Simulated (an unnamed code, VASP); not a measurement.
Hf3N4: VASP beside the unnamed code

File INCAR:

```
SYSTEM = Hf3N4
PREC = Accurate ; ENCUT = 520
EDIFF = 1E-7 ; ISMEAR = -1
SIGMA = 0.02 ; LREAL = .FALSE.
LASPH = .TRUE. ; NELM = 120
ALGO = Normal ; ISIF = 2
LWAVE = .FALSE. ; LCHARG = .FALSE.
GGA = PE ; IBRION = 2
NSW = 80 ; EDIFFG = -0.02
GGA_COMPAT = .FALSE. ; NELMIN = 4
KPAR = 4
```

Contents of KPOINTS:

```
regular mesh
0
G
  6 6 6
  0 0 0
```

The input POSCAR:

```
Hf3N4
1.0
   -3.3505000000      3.3505000000      3.3169950000
    3.3505000000     -3.3505000000      3.3169950000
    3.3505000000      3.3505000000     -3.3169950000
Hf N
6 8
Direct
    0.2500000000      0.6250000000      0.3750000000
    0.3750000000      0.2500000000      0.6250000000
    0.7500000000      0.8750000000      0.1250000000
    0.1250000000      0.7500000000      0.8750000000
    0.6250000000      0.3750000000      0.2500000000
    0.8750000000      0.1250000000      0.7500000000
    0.1355620488      0.1355620488      0.1355620488
    0.8644379512      0.5000000000      0.0000000000
    0.5000000000      0.0000000000      0.3644379512
    0.0000000000      0.8644379512      0.5000000000
    0.3644379512      0.5000000000      0.0000000000
    0.6355620488      0.6355620488      0.6355620488
    0.0000000000      0.3644379512      0.5000000000
    0.5000000000      0.0000000000      0.8644379512
```

Input for the unnamed code:

```yaml
crystal:
  lattice:
    - [-3.3505, 3.3505, 3.316995]
    - [3.3505, -3.3505, 3.316995]
    - [3.3505, 3.3505, -3.316995]
  atoms:
    - { symbol: Hf, position: [0.25, 0.625, 0.375] }
    - { symbol: Hf, position: [0.375, 0.25, 0.625] }
    - { symbol: Hf, position: [0.75, 0.875, 0.125] }
    - { symbol: Hf, position: [0.125, 0.75, 0.875] }
    - { symbol: Hf, position: [0.625, 0.375, 0.25] }
    - { symbol: Hf, position: [0.875, 0.125, 0.75] }
    - { symbol: "N", position: [0.1355620488, 0.1355620488, 0.1355620488] }
    - { symbol: "N", position: [0.8644379512, 0.5, 0.0] }
    - { symbol: "N", position: [0.5, 0.0, 0.3644379512] }
    - { symbol: "N", position: [0.0, 0.8644379512, 0.5] }
    - { symbol: "N", position: [0.3644379512, 0.5, 0.0] }
    - { symbol: "N", position: [0.6355620488, 0.6355620488, 0.6355620488] }
    - { symbol: "N", position: [0.0, 0.3644379512, 0.5] }
    - { symbol: "N", position: [0.5, 0.0, 0.8644379512] }
kpoints:
  mp_grid: { grid: [6, 6, 6] }
scf:
  occupations: { method: fermi_dirac, width: 0.02 }
hamiltonian:
  xc: pbe
  pseudopotentials: { kind: paw }
output:
  forces: true
  stress: true
  populations: true
  efg:
    quadrupole_moments_barn: { Hf: 3.365, "N": 0.02044 }
    contact_densities: true
  write_density: true
  write_potential: true
  elf: true
  volumetric_format: npy
relax:
  f_tol: 0.02
  max_steps: 60
```

Change from the starting cell: z stretched by -1 %, ions relaxed.

Alike in both runs: task relaxation of the atoms; functional PBE; k mesh 6 × 6 × 6; occupations fermi-dirac, width 0.02 eV; no spin polarisation.

```csv
,VASP,unnamed code
version,VASP 6.6.1,unnamed code
potentials or method,"VASP PAW PBE potentials, release 64 (Hf_pv, N)","plane-wave PAW, scalar-relativistic"
plane-wave cutoff (eV),520,420
valence electrons in the cell,100,196
```

The unnamed code gave:

- gap on the k mesh at the Fermi level, each at its own relaxed structure (eV): 1.00

**Question.** Estimate VASP's values.

**Answer.** gap on the k mesh at the Fermi level, each at its own relaxed structure (eV): 0.98.

VASP's potentials hold 100 valence electrons a cell and the unnamed code's 196, so a difference there can come from the potentials and not from the codes. The unnamed code's warnings: stress scf threshold loose.

Spin-orbit coupling is off throughout.

How long it took:

|  | VASP | unnamed code |
| --- | --- | --- |
| wall time | not given | 74 s |
| run on | 4 cores (one MPI rank each) | 4 threads |
| processor | Intel Xeon Platinum 8259CL (Skylake/Cascade Lake) | Arm Neoverse V1 |
| launch command | `mpirun -np 4 vasp_std > vasp.out` | `dft run input.yaml --threads 4 --pin off --max-ram 8192MiB --backend cpu --events-out ev --progress --plain --runs-dir out` |

Each time is that of a single run on a host shared with other jobs, which can slow it. The unnamed code's time covers its whole relaxation, of 4 steps. The unnamed code was a development build.
